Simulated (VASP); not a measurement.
# AlCu (Pm-3m) in VASP: single point with r2SCAN

Aim: the single point of AlCu with r2SCAN.

Everything below comes from runs of VASP 6.6.1. Logs are shortened: lines on timing, memory, paths and dates and some standing lists are left out, and cuts for length are marked.

## 1. The cell of the first run

It takes space group Pm-3m (No. 221, cubic). The conventional cell has a = 2.957 Å, b = 2.957 Å, c = 2.957 Å, α = 90.00°, β = 90.00°, γ = 90.00°. Al (site symmetry m-3m) has 8 Cu at 2.56 Å and 6 Al at 2.96 Å within 3.4 Å. Within 3.4 Å of Cu (site symmetry m-3m) lie 8 Al at 2.56 Å and 6 Cu at 2.96 Å.

## 2. Single point, r2SCAN

File POSCAR:

```
AlCu
1.0
    2.9568445712      0.0000000000      0.0000000000
    0.0000000000      2.9568445712      0.0000000000
    0.0000000000      0.0000000000      2.9568445712
Al Cu
1 1
Direct
    0.0000000000      0.0000000000      0.0000000000
    0.5000000000      0.5000000000      0.5000000000
```

File INCAR.step1:

```
ALGO = Normal
EDIFF = 1E-5
ENCUT = 660
GGA = PE
GGA_COMPAT = F
ISMEAR = 0
LASPH = T
LCHARG = F
LREAL = F
LWAVE = T
NBANDS = 14
NELM = 120
PREC = Accurate
SIGMA = 0.15
```

File INCAR.step2:

```
ALGO = Normal
EDIFF = 1E-6
ENCUT = 660
GGA_COMPAT = F
ISIF = 2
ISMEAR = 0
ISTART = 1
LASPH = T
LCHARG = T
LELF = T
LMIXTAU = T
LREAL = F
LVHAR = T
LWAVE = F
METAGGA = R2SCAN
NBANDS = 14
NELM = 120
PREC = Accurate
SIGMA = 0.15
```

File KPOINTS:

```
k-points
0
Gamma
  12 12 12
```

Potentials or basis: VASP PAW PBE potentials, release 64 (Al, Cu).

Run with:

```console
$ cat potpaw_PBE.64/Al/POTCAR potpaw_PBE.64/Cu/POTCAR > POTCAR
$ cp INCAR.step1 INCAR
$ mpirun -np 1 vasp_std > vasp.out
$ cp INCAR.step2 INCAR
$ mpirun -np 1 vasp_std > vasp.out
```

OUTCAR:

```text
EDIFF = 1E-6
   ENCUT = 660
   ISIF = 2
   ISMEAR = 0
   ISTART = 1
   LASPH = T
   LREAL = F
   METAGGA = R2SCAN
   NELM = 120
   PREC = Accurate

 ion  position               nearest neighbor table
   1  0.000  0.000  0.000-   2 2.56   2 2.56   2 2.56   2 2.56   2 2.56   2 2.56   2 2.56   2 2.56

   2  0.500  0.500  0.500-   1 2.56   1 2.56   1 2.56   1 2.56   1 2.56   1 2.56   1 2.56   1 2.56

  LATTYP: Found a simple cubic cell.
 ALAT       =     2.9568445712

  Lattice vectors:

 A1 = (   2.9568445712,   0.0000000000,   0.0000000000)
 A2 = (   0.0000000000,   2.9568445712,   0.0000000000)
 A3 = (   0.0000000000,   0.0000000000,   2.9568445712)

Analysis of symmetry for initial positions (statically):
=====================================================================
 Subroutine PRICEL returns:
 Original cell was already a primitive cell.

 Routine SETGRP: Setting up the symmetry group for a
 simple cubic supercell.

 Subroutine GETGRP returns: Found 48 space group operations
 (whereof 48 operations were pure point group operations)
 out of a pool of 48 trial point group operations.

The static configuration has the point symmetry O_h .

Analysis of symmetry for dynamics (positions and initial velocities):
=====================================================================
 Subroutine PRICEL returns:
 Original cell was already a primitive cell.

 Routine SETGRP: Setting up the symmetry group for a
 simple cubic supercell.

 Subroutine GETGRP returns: Found 48 space group operations
 (whereof 48 operations were pure point group operations)
 out of a pool of 48 trial point group operations.

The dynamic configuration has the point symmetry O_h .

 Subroutine INISYM returns: Found 48 space group operations
 (whereof 48 operations are pure point group operations),
 and found     1 'primitive' translations

----------------------------------------------------------------------------------------

                                     Primitive cell

  volume of cell :      25.8515

  direct lattice vectors                    reciprocal lattice vectors
     2.956844571  0.000000000  0.000000000     0.338198365  0.000000000  0.000000000
     0.000000000  2.956844571  0.000000000     0.000000000  0.338198365  0.000000000
     0.000000000  0.000000000  2.956844571     0.000000000  0.000000000  0.338198365

  length of vectors
     2.956844571  2.956844571  2.956844571     0.338198365  0.338198365  0.338198365

  position of ions in fractional coordinates (direct lattice)
     0.000000000  0.000000000  0.000000000
     0.500000000  0.500000000  0.500000000

  ion indices of the primitive-cell ions
   primitive index   ion index
                 1           1
                 2           2

----------------------------------------------------------------------------------------

 KPOINTS: k-points

Automatic generation of k-mesh.
 Grid dimensions read from file:
 generate k-points for:   12   12   12

 Generating k-lattice:

  Cartesian coordinates                     Fractional coordinates (reciprocal lattice)
     0.028183197  0.000000000  0.000000000     0.083333333  0.000000000  0.000000000
     0.000000000  0.028183197  0.000000000     0.000000000  0.083333333  0.000000000
     0.000000000  0.000000000  0.028183197     0.000000000  0.000000000  0.083333333

  Length of vectors
     0.028183197  0.028183197  0.028183197

  Shift w.r.t. Gamma in fractional coordinates (k-lattice)
     0.000000000  0.000000000  0.000000000

 Subroutine IBZKPT returns following result:
 ===========================================

 Found     84 irreducible k-points:

 Following reciprocal coordinates:
            Coordinates               Weight
  0.000000  0.000000  0.000000      1.000000
  0.083333  0.000000  0.000000      6.000000
  0.166667  0.000000  0.000000      6.000000
  0.250000  0.000000  0.000000      6.000000
  0.333333  0.000000  0.000000      6.000000
  0.416667  0.000000  0.000000      6.000000
[... 16 lines left out ...]
  0.333333  0.333333  0.000000     12.000000
  0.416667  0.333333  0.000000     24.000000
 [... further k-points ...]
   k-points           NKPTS =     84   k-points in BZ     NKDIM =     84   number of bands    NBANDS=     14
   number of dos      NEDOS =    301   number of ions     NIONS =      2
   total plane-waves  NPLWV =  21952
   dimension x,y,z NGX =    28 NGY =   28 NGZ =   28
   dimension x,y,z NGXF=    56 NGYF=   56 NGZF=   56
   ions per type =               1   1
   NGX,Y,Z   is equivalent  to a cutoff of  15.74, 15.74, 15.74 a.u.
   NGXF,Y,Z  is equivalent  to a cutoff of  31.49, 31.49, 31.49 a.u.
 SYSTEM =  unknown system
   PREC   = accura    normal or accurate (medium, high low for compatibility)
   ISTART =      1    job   : 0-new  1-cont  2-samecut
   ICHARG =      0    charge: 1-file 2-atom 10-const
   ISPIN  =      1    spin polarized calculation?
   LNONCOLLINEAR =      F non collinear calculations
   LSORBIT =      F    spin-orbit coupling
   LASPH  =      T    aspherical Exc in radial PAW
   ENCUT  =  660.0 eV  48.51 Ry    6.96 a.u.   6.19  6.19  6.19*2*pi/ulx,y,z
   NELM   =    120;   NELMIN=  2; NELMDL=  0     # of ELM steps
   EDIFF  = 0.1E-05   stopping-criterion for ELM
   LREAL  =      F    real-space projection
[... 7 lines left out ...]
   TEBEG  =    0.0;   TEEND  =   0.0 temperature during run
   PSTRESS=    0.0 pullay stress
   NELECT =      14.0000    total number of electrons
   NUPDOWN=      -1.0000    fix difference up-down
   EMIN   =  10.00;   EMAX   =-10.00  energy-range for DOS
   EFERMI =   0.00;   METHOD = LEGACY
   ISMEAR =     0;   SIGMA  =   0.15  broadening in eV -4-tet -1-fermi 0-gaus
   EFERMI_NEDOS =   21; number of points for ismear=-14 and -15
   IALGO  =     38    algorithm
   IMIX   =      4    mixing-type and parameters
     AMIX     =   0.40;   BMIX     =  1.00
     AMIX_MAG =   1.60;   BMIX_MAG =  1.00
  volume/ion in A,a.u.               =      12.93        87.23
  Fermi-wavevector in a.u.,A,eV,Ry     =   1.334409  2.521668 24.227184  1.780648
  Thomas-Fermi vector in A             =   2.463193
   LORBIT       =      0    0 simple, 1 ext, 2 COOP (PROOUT), +10 PAW based schemes
   METAGGA = R2SCAN    functional components
   LHFCALC =     F    Hartree Fock is set to
   AEXX    =    0.0000 exact exchange contribution
   IVDW    =     0    specifies the selected vdW correction
   LEPSILON=     F    determine dielectric tensor
   LRPA    =     F    only Hartree local field effects (RPA)
 non-spin polarized calculation
 Gauss-broadening in eV      SIGMA  =   0.15
  energy-cutoff  :      660.00
  volume of cell :       25.85
 maximum number of plane-waves:      1021
 NGX is ok and might be reduce to    28

 number of electron      13.9999995 magnetization

 Free energy of the ion-electron system (eV)
  ---------------------------------------------------
  ext. energy  EPLUGINS =         0.00000000
  ---------------------------------------------------
  free energy    TOTEN  =       -17.91171477 eV

  energy without entropy =      -17.90600253  energy(sigma->0) =      -17.90885865

 E-fermi :   9.5487     XC(G=0): -12.6362

 val. band max:        9.4621260084   @ k =   0.5000   0.5000   0.3333
 cond. band min:       9.5502846524   @ k =   0.3333   0.3333   0.0000
 fundamental gap:      0.0881586439
 Fermi energy:         9.5486930812

 k-point     1 :       0.0000    0.0000    0.0000
  band No.  band energies     occupation
      1      -2.9280      2.00000
      2       4.1868      2.00000
      3       4.1868      2.00000
      4       5.3558      2.00000
      5       5.3558      2.00000
      6       5.3558      2.00000
      7      13.7476      0.00000
      8      13.7476      0.00000
      9      13.7476      0.00000
     10      16.0589      0.00000
     11      16.0589      0.00000
     12      21.2608      0.00000
     13      29.3103      0.00000
     14      29.3103      0.00000

 k-point     2 :       0.0833    0.0000    0.0000
  band No.  band energies     occupation
      1      -2.8006      2.00000
      2       4.1910      2.00000
      3       4.2067      2.00000
      4       5.3203      2.00000
      5       5.3203      2.00000
      6       5.3597      2.00000
      7      12.3088      0.00000
      8      13.9009      0.00000
      9      13.9009      0.00000
     10      16.1039      0.00000
     11      17.3106      0.00000
     12      21.7538      0.00000
     13      27.9121      0.00000
     14      27.9121      0.00000

 k-point     3 :       0.1667    0.0000    0.0000
  band No.  band energies     occupation
      1      -2.4205      2.00000
      2       4.1781      2.00000
      3       4.2614      2.00000
      4       5.2262      2.00000
      5       5.2262      2.00000
      6       5.3703      2.00000
      7      10.2203      0.00000
      8      14.3489      0.00000
      9      14.3489      0.00000
     10      16.2369      0.00000
     11      18.7212      0.00000
     12      23.3598      0.00000
     13      25.7919      0.00000
     14      25.7919      0.00000

 k-point     4 :       0.2500    0.0000    0.0000
  band No.  band energies     occupation
      1      -1.7945      2.00000
      2       4.0515      2.00000
      3       4.3372      2.00000
      4       5.1040      2.00000
      5       5.1040      2.00000
      6       5.3848      2.00000
      7       8.3325      2.00000
      8      15.0627      0.00000
      9      15.0627      0.00000
     10      16.4475      0.00000
     11      19.7075      0.00000
     12      23.7421      0.00000
     13      23.7421      0.00000
     14      25.8103      0.00000

 k-point     5 :       0.3333    0.0000    0.0000
  band No.  band energies     occupation
      1      -0.9358      2.00000
      2       3.5876      2.00000
      3       4.4143      2.00000
      4       4.9884      2.00000
      5       4.9884      2.00000
      6       5.3993      2.00000
      7       6.9536      2.00000
      8      16.0087      0.00000
      9      16.0087      0.00000
     10      16.7048      0.00000
     11      20.6087      0.00000
[... 276 lines left out ...]
 k-point    22 :       0.5000    0.2500    0.0000
  band No.  band energies     occupation
      1       2.0042      2.00000
      2       2.4072      2.00000
      3       4.6756      2.00000
      4       4.9342      2.00000
      5       4.9519      2.00000
      6       5.1945      2.00000
      7       6.1105      2.00000
      8      12.5882      0.00000
      9      12.6294      0.00000
     10      19.5738      0.00000
     11      19.7125      0.00000
     12      20.7641      0.00000
     13      23.3233      0.00000
     14      26.2518      0.00000

 k-point    23 :       0.3333    0.3333    0.0000
  band No.  band energies     occupation
      1       0.8772      2.00000
      2       3.8478      2.00000
      3       4.6331      2.00000
      4       4.8723      2.00000
      5       5.0466      2.00000
      6       5.0837      2.00000
      7       7.3114      2.00000
      8       9.5503      0.98803
      9      13.8505      0.00000
     10      18.1069      0.00000
     11      20.4841      0.00000
     12      23.0784      0.00000
     13      23.9492      0.00000
     14      24.7579      0.00000

 k-point    24 :       0.4167    0.3333    0.0000
  band No.  band energies     occupation
      1       1.7496      2.00000
      2       3.5420      2.00000
      3       4.7646      2.00000
      4       4.9615      2.00000
      5       4.9884      2.00000
      6       5.0851      2.00000
      7       6.5229      2.00000
      8       9.9036      0.00082
      9      12.2722      0.00000
     10      19.1479      0.00000
     11      21.2289      0.00000
     12      21.8710      0.00000
     13      24.0310      0.00000
     14      24.4058      0.00000

 [... further k-points ...]

------------------------ aborting loop because EDIFF is reached ----------------------------------------

  FORCE on cell =-STRESS in cart. coord.  units (eV):
  Direction    XX          YY          ZZ          XY          YZ          ZX
  --------------------------------------------------------------------------------------
  -------------------------------------------------------------------------------------
  Total       -0.0134679     -0.0134679     -0.0134679      0.0000000      0.0000000     -0.0000000
  in kB       -0.8346892     -0.8346892     -0.8346892      0.0000000      0.0000000     -0.0000000
  external PRESSURE =      -0.8346892 kB  Pullay stress =       0.0000000 kB

 VOLUME and BASIS-vectors are now :
 -----------------------------------------------------------------------------
  energy-cutoff  :      660.00
  volume of cell :       25.85
      direct lattice vectors                 reciprocal lattice vectors
     2.956844571  0.000000000  0.000000000     0.338198365  0.000000000  0.000000000
     0.000000000  2.956844571  0.000000000     0.000000000  0.338198365  0.000000000
     0.000000000  0.000000000  2.956844571     0.000000000  0.000000000  0.338198365

 POSITION                                       TOTAL-FORCE (eV/Angst)
 -----------------------------------------------------------------------------------
      0.00000      0.00000      0.00000         0.000000      0.000000      0.000000
      1.47842      1.47842      1.47842         0.000000      0.000000      0.000000
 -----------------------------------------------------------------------------------
    total drift:                                0.000000      0.000000      0.000000

  FREE ENERGIE OF THE ION-ELECTRON SYSTEM (eV)
  ---------------------------------------------------
  free  energy   TOTEN  =       -17.9117147684 eV

  energy  without entropy=      -17.9060025294  energy(sigma->0) =      -17.90885865
```

Wall time 3.9 min (1 thread of Intel Xeon 8481C, shared host); peak memory 0.19 GiB.

Results:

```
Free energy            : -17.9117 eV
Pressure               : -0.1 GPa
Band gap on the k mesh : zero (bands 7 and 8 overlap by 5.07 eV)
```

Levels at points of the mesh, in eV from the Fermi level:
```tsv
k point	band 5	band 6	band 7	band 8	band 9	band 10
(0.00, 0.00, 0.00)	-4.19	-4.19	4.20	4.20	4.20	6.51
(0.50, 0.00, 0.00)	-4.67	-4.13	-3.43	7.49	8.63	8.63
(0.50, 0.50, 0.00)	-4.19	-4.19	-3.83	-0.87	0.07	11.34
(0.50, 0.50, 0.50)	-3.81	0.62	0.62	0.62	2.31	2.31
```

Caveat: the PAW data sets were made with another functional, which shifts forces and pressure a little.

The gap in the log of VASP goes by the Fermi energy; the results here count the filled bands.